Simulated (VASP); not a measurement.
A run of VASP 6.6.1:

File INCAR:

```
SYSTEM = BiSb
ALGO     = Normal         ! electronic algorithm
DIPOL    = 0.5 0.5 0.500
EDIFF    = 1E-6           ! SCF threshold, eV
ENCUT    = 400            ! plane-wave cutoff, eV
GGA      = PE             ! functional
GGA_COMPAT= .False.      
IDIPOL   = 3            
ISIF     = 2              ! what is computed and relaxed
ISMEAR   = 0              ! smearing method
IVDW     = 12             ! dispersion correction
LASPH    = .True.         ! aspherical terms in the spheres
LCHARG   = .True.         ! write CHGCAR
LDIPOL   = .True.       
LELF     = .True.         ! ELF
LREAL    = .False.        ! projectors in reciprocal space
LVACPOTAV= .True.       
LVHAR    = .True.       
LWAVE    = .False.        ! write WAVECAR
NBANDS   = 17             ! bands
NELM     = 120            ! most SCF steps
NELMDL   = -8           
PREC     = Accurate       ! precision mode
SIGMA    = 0.02           ! smearing width, eV
```

KPOINTS

```
k-points
0
Gamma
  9 9 1
  0 0 0
```

POSCAR

```
BiSb
1.0
    4.4310000000      0.0000000000      0.0000000000
   -2.2155000000      3.8373585642      0.0000000000
    0.0000000000      0.0000000000     28.0000000000
Sb Bi
1 1
Direct
    0.3333333333      0.6666666667      0.5130000000
    0.6666666667      0.3333333333      0.4870000000
```

Potentials or basis: VASP PAW PBE potentials, release 64 (Sb, Bi_d).

The run is started by

```sh
$ cat potpaw_PBE.64/Sb/POTCAR potpaw_PBE.64/Bi_d/POTCAR > POTCAR
$ mpirun -np 1 vasp_std > vasp.out
```

Hardware: 1 thread of Intel Xeon 8481C, on a shared host.

Task: How long does it take, and how much memory?

Result: Run time: 2 min on 1 thread of Intel Xeon 8481C, on a shared host, peak memory 0.43 GiB. Counts: scf iterations 24, k points 12.
